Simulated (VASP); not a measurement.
YbH3, 4 atoms in the cell. The structure is cubic, space group Fm-3m (No. 225). The conventional cell has a = 5.210 Å, b = 5.210 Å, c = 5.210 Å, α = 90.00°, β = 90.00°, γ = 90.00°. Yb (site symmetry m-3m) has 14 H at 2.26 to 2.60 Å within 3.0 Å. Within 3.0 Å of H (site symmetry -43m) lie 4 Yb at 2.26 Å and 10 H at 2.26 to 2.60 Å. Within 3.0 Å of H (site symmetry m-3m) lie 8 H at 2.26 Å and 6 Yb at 2.60 Å. 

```yaml
Program: VASP 6.6.1
Task: single point
Functional: PBE
Potentials_or_basis: VASP PAW PBE potentials, release 64 (Yb, H)
Cutoff: 600 eV
k_mesh: 8 × 8 × 8
Occupations: fermi-dirac, width 0.05 eV
Spin: no spin polarisation
Dipole_correction: no
Further_INCAR_settings: ALGO = Normal; EDIFF = 1e-06; NBANDS = 22
```

Potentials or basis: VASP PAW PBE potentials, release 64 (Yb, H).

Run with:

```bash
$ cat potpaw_PBE.64/Yb/POTCAR potpaw_PBE.64/H/POTCAR > POTCAR
$ mpirun -np 1 vasp_std > vasp.out
```

Hardware: 1 thread of Intel Xeon 8481C (shared host).

Problem. Estimate the wall time of this run.

Solution. Run time: 57 s on 1 thread of Intel Xeon 8481C (shared host), peak memory 0.2 GiB. Counts: scf iterations 20, k points 29.
